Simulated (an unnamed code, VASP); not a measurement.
**Zr4ZnPd: VASP beside the unnamed code**

```
Zr Zn Pd
1.0
     0.00000    3.53187    3.53187
     3.53187    0.00000    3.53187
     3.53187    3.53187    0.00000
Zr Zn Pd
4 1 1
Direct
  0.37500 0.87500 0.37500
  0.37500 0.37500 0.87500
  0.37500 0.37500 0.37500
  0.87500 0.37500 0.37500
  0.75000 0.75000 0.75000
  0.00000 0.00000 0.00000
```

Alike in both runs: task relaxation of cell and atoms; functional PBE; k mesh 4 × 4 × 4; occupations gaussian, width 0.1 eV; no spin polarisation.

|  | VASP | unnamed code |
| --- | --- | --- |
| version | VASP 6.6.1 | unnamed code |
| potentials or method | VASP PAW PBE potentials, release 64 (Zr_sv, Zn, Pd) | scalar-relativistic, plane waves, PAW |
| plane-wave cutoff (eV) | 600 | 420 |
| valence electrons in the cell | 70 | 78 |

The unnamed code gave:

* gap on the k mesh at the Fermi level, each at its own relaxed structure (eV): none
* relaxed volume (Å³/atom): 20.85
* relaxed length of the cell vector where the two differ most in proportion (Å): 5.614

Problem. Estimate VASP's values.

Solution. gap on the k mesh at the Fermi level, each at its own relaxed structure (eV): none; relaxed volume (Å³/atom): 20.91; relaxed length of the cell vector where the two differ most in proportion (Å): 5.620.

A gap of «none» marks a metal or a gap that the smearing closes. VASP's potentials hold 70 valence electrons a cell and the unnamed code's 78, so a difference there can come from the potentials and not from the codes.

The k mesh is coarse, so the values compare programs but aren't converged. Noted on VASP's run: the volume moved by over 15 %.

Run times:

- unnamed code: 38 s of wall time on 1 thread of an Arm Neoverse V1, started by `dft run input.yaml --threads 1 --pin off --max-ram 2560MiB --backend cpu --events-out ev --progress --plain --runs-dir out`.

Each run was timed once on a shared host, so it is rough. The unnamed code's time covers its whole relaxation, of 8 steps. The unnamed code was a development build.
